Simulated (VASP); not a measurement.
Crystal: CuAu.

```
Au Cu
1.0
     1.44306    0.83315    4.25617
    -1.44306    0.83315    4.25617
     0.00000   -1.66630    4.25617
Au Cu
1 1
Cartesian
  0.0000 0.0000 0.0000
  0.0000 0.0000 6.3843
```

```yaml
Program: VASP 6.6.1
Task: relaxation of cell and atoms
Functional: r2SCAN
Potentials_or_basis: VASP PAW PBE potentials, release 64 (Au, Cu)
Cutoff: 650 eV
k_mesh: 11 × 11 × 11
Occupations: fermi-dirac, width 0.05 eV
Spin: no spin polarisation
```

At the start: pressure -4.3 GPa; volume 15.35 Å³/atom.

Task: Where does the relaxation end?

Result: Over 11 steps the energy falls by 8.6 meV/atom and the volume is 14.85 Å³/atom (-3.3 %); space group R-3m (No. 166, to 0.1 Å) before and after.

The path:
```tsv
step	energy change (eV)	largest force (eV/Å)	pressure (GPa)	volume (Å³)
1	0.0000	0.0000	-4.34	30.70
2	-0.0009	0.0000	4.85	28.89
3	-0.0134	0.0000	0.01	29.76
4	-0.0134	0.0000	0.11	29.74
5	-0.0143	0.0000	0.13	29.72
6	-0.0166	0.0000	0.25	29.66
7	-0.0124	0.0000	1.01	29.53
8	-0.0170	0.0000	0.36	29.64
9	-0.0170	0.0000	0.41	29.62
10	-0.0164	0.0000	-1.03	29.90
11	-0.0171	0.0000	0.01	29.70
```

Final structure:
```yaml
crystal:
  lattice:
    - [1.41082, 0.81454, 4.30748]
    - [-1.41082, 0.81454, 4.30748]
    - [0.00000, -1.62907, 4.30748]
  atoms:
    - { symbol: Au, position: [0.00000, 0.00000, 0.00000] }
    - { symbol: Cu, position: [0.50000, 0.50000, 0.50000] }
```

Caveat: the PAW data sets were made with another functional, which shifts forces and pressure a little.

Time and hardware: the r2SCAN cell relaxation behind this (2 atoms in its input) took 9.7 min on 8 MPI ranks of Intel Xeon 6975P-C (Granite Rapids). Launch command: `mpirun -np 8 vasp_std > vasp.out`. The host was shared with other jobs, which can slow a run.
